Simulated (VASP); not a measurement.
PtSe2: single point with PBE+D3(BJ)

PtSe2, a slab with vacuum:

```
Se Pt
1.0
     3.70700    0.00000    0.00000
    -1.85350    3.21036    0.00000
     0.00000    0.00000   31.12129
Se Pt
2 1
Direct
  0.66667 0.33333 0.45818
  0.33333 0.66667 0.54182
  0.00000 0.00000 0.50000
```

```yaml
Program: VASP 6.6.1
Task: single point
Functional: PBE
Dispersion: D3(BJ)
Potentials_or_basis: VASP PAW PBE potentials, release 64 (Se, Pt)
Cutoff: 400 eV
k_mesh: 9 × 9 × 1
Occupations: gaussian, width 0.02 eV
Spin: no spin polarisation
```

| Quantity | Value |
| --- | --- |
| Largest force | 0.276 eV/Å |
| Band gap on the k mesh | 1.40 eV (least direct gap 1.57 eV) |
| Dispersion energy per atom | -0.300 eV |

Forces in eV/Å, atoms in the order of the input:
```
Se   0.000  0.000 -0.276
Se   0.000  0.000  0.276
Pt   0.000  0.000  0.000
```

Levels at points of the mesh, in eV from the valence-band top:
```
           k point  band 7  band 8  band 9  band 10  band 11  band 12  band 13  band 14  band 15  band 16
(0.00, 0.00, 0.00)   -2.91   -1.24   -0.62     0.00     0.00     3.05     3.05     4.57     5.21     5.61
```

It took 99 s on 1 thread of Intel Xeon 8481C, with other jobs on the host, peak memory 0.34 GiB.

Caveat: spin-orbit coupling is left out, which moves the levels of the heavy elements.
